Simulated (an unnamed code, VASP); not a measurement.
## GaN: VASP beside the unnamed code

```xyz
8
Lattice="-3.1800 0.0000 0.0000 -1.5900 -2.7540 0.0000 -1.1925 -0.6885 10.3320" Properties=species:S:1:pos:R:3 pbc="T T T"
Ga   -1.5900   -0.9180    9.3634
Ga   -1.5900   -0.9180    4.1974
Ga   -3.1800   -1.8360    1.6144
Ga   -3.1800   -1.8360    6.7804
N    -1.5900   -0.9180    0.9686
N    -1.5900   -0.9180    6.1346
N    -3.1800   -1.8360    3.5516
N    -3.1800   -1.8360    8.7176
```

Alike in both runs: task single point; functional r2SCAN; k mesh 10 × 10 × 3; occupations gaussian, width 0.05 eV; no spin polarisation.

```csv
,VASP,unnamed code
version,VASP 6.6.1,unnamed code
potentials or method,"VASP PAW PBE potentials, release 64 (Ga_d, N), cutoff 520 eV","scalar-relativistic, plane waves, PAW"
valence electrons in the cell,72,72
```

|  | VASP | unnamed code | unnamed code less VASP |
| --- | --- | --- | --- |
| gap on the k mesh at the Fermi level (eV) | 1.32 | 1.33 | +0.007 |
| least direct gap on the mesh (eV) | 1.32 | 1.33 | +0.007 |
| pressure (GPa) | 1.3 | 0.2 | -1.08 |
| traceless stress, the component that is largest in VASP (GPa) | 7.13 | 7.32 | +0.183 |
| rms of the force components (eV/Å) | 0.431 | 0.432 | +0.0012 |

VASP's potentials were made for PBE, not for r2SCAN. Atom by atom the forces differ by 0.013 eV/Å (rms over components). With one functional, cell and mesh, what is left measures potentials, basis and numerics.

Time and hardware:

|  | VASP | unnamed code |
| --- | --- | --- |
| wall time | not given | 55 s |
| run on | 1 core | 2 threads |
| processor | Intel Xeon 8259CL | virtual AMD Turin (Zen 5) |
| launch command | `mpirun -np 1 vasp_std > vasp.out` | `dft run input.yaml --threads 2 --pin off --max-ram 5120MiB --backend cpu --events-out ev --progress --plain --runs-dir out` |

Each run was timed once on a host shared with other jobs, which can slow it. A time includes anything else that the run computed. The unnamed code was a development build.
